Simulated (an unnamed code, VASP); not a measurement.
**Two plane-wave programs on SnO**

```
CELL_PARAMETERS angstrom
3.80200 0.02851 0.00000
0.02851 3.80200 0.00000
0.00000 0.00000 4.83600
ATOMIC_POSITIONS crystal
Sn 0.00000 0.50000 0.23850
Sn 0.50000 0.00000 0.76150
O 0.00000 0.00000 0.00000
O 0.50000 0.50000 0.00000
```

Change from the starting cell: strain +0.0150 x Voigt [0, 0, 0, 0, 0, 1], atoms carried along.

Alike in both runs: task single point; functional PBEsol; k mesh 12 × 12 × 10; occupations gaussian, width 0.15 eV; no spin polarisation.

|  | VASP | unnamed code |
| --- | --- | --- |
| version | VASP 6.6.1 | unnamed code |
| potentials or method | VASP PAW PBE potentials, release 64 (Sn_d, O) | scalar-relativistic, plane waves, PAW |
| plane-wave cutoff (eV) | 520 | 420 |
| valence electrons in the cell | 40 | 40 |

```tsv
	VASP	unnamed code	unnamed code less VASP
gap on the k mesh at the Fermi level (eV)	none	none	-
pressure (GPa)	0.2	0.0	-0.23
traceless stress, the component that is largest in VASP (GPa)	-1.25	-1.25	-0.006
rms of the force components (eV/Å)	0.060	0.025	-0.0350
```

VASP's potentials were made for PBE, not for PBEsol. Atom by atom the forces differ by 0.035 eV/Å (rms over components). A gap of «none» marks a metal or a gap that the smearing closes.

Time and hardware:

- unnamed code: 46 s of wall time on 1 thread of an Intel Xeon at 2.5 GHz (Skylake/Cascade Lake), started by `dft run input.yaml --threads 1 --pin off --max-ram 2560MiB --backend cpu --events-out ev --progress --plain --runs-dir out`.

Each time is that of a single run on a shared host, so it is rough. A time includes anything else that the run computed. The unnamed code was a development build. These times show the scale of the cost.
